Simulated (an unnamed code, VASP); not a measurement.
**One calculation of NbH2, two programs**

```
Nb H
1.0
     0.00000    2.28150    2.28150
     2.28150    0.00000    2.28150
     2.28150    2.28150    0.00000
Nb H
1 2
Direct
  0.03750 0.98750 0.98750
  0.21250 0.26250 0.26250
  0.75000 0.75000 0.75000
```

Alike in both runs: task electric field gradients; functional r2SCAN; k mesh 11 × 11 × 11; no spin polarisation.

|  | VASP | unnamed code |
| --- | --- | --- |
| version | VASP 6.6.1 | unnamed code |
| potentials or method | VASP PAW PBE potentials, release 64 (Nb_sv, H) | PAW with the unnamed code's default frozen-core files, scalar-relativistic |
| plane-wave cutoff (eV) | 440 | 500 |
| occupations | methfessel-paxton of order 1, width 0.001 eV | cold, width 0.001 eV |
| valence electrons in the cell | 15 | 15 |

|  | VASP | unnamed code | unnamed code less VASP |
| --- | --- | --- | --- |
| gap on the k mesh at the Fermi level (eV) | none | none | - |
| pressure (GPa) | -1.3 | -0.6 | +0.73 |
| traceless stress, the component that is largest in VASP (GPa) | 0.15 | 0.14 | -0.011 |
| rms of the force components (eV/Å) | 0.422 | 0.421 | -0.0002 |

VASP's potentials were made for PBE, not for r2SCAN. Atom by atom the forces differ by 0.001 eV/Å (rms over components). A gap of «none» marks a metal or a gap that the smearing closes.

Cost of the runs:

- unnamed code: 6.2 s of wall time on 1 thread of an Intel Xeon 6975P-C (Granite Rapids), started by `dft run input.yaml --threads 1 --pin off --max-ram 3072MiB --backend cpu --events-out ev --progress --plain --runs-dir out`.

Each run was timed once on a shared host, so it is rough. A time includes anything else that the run computed. The unnamed code was a development build.
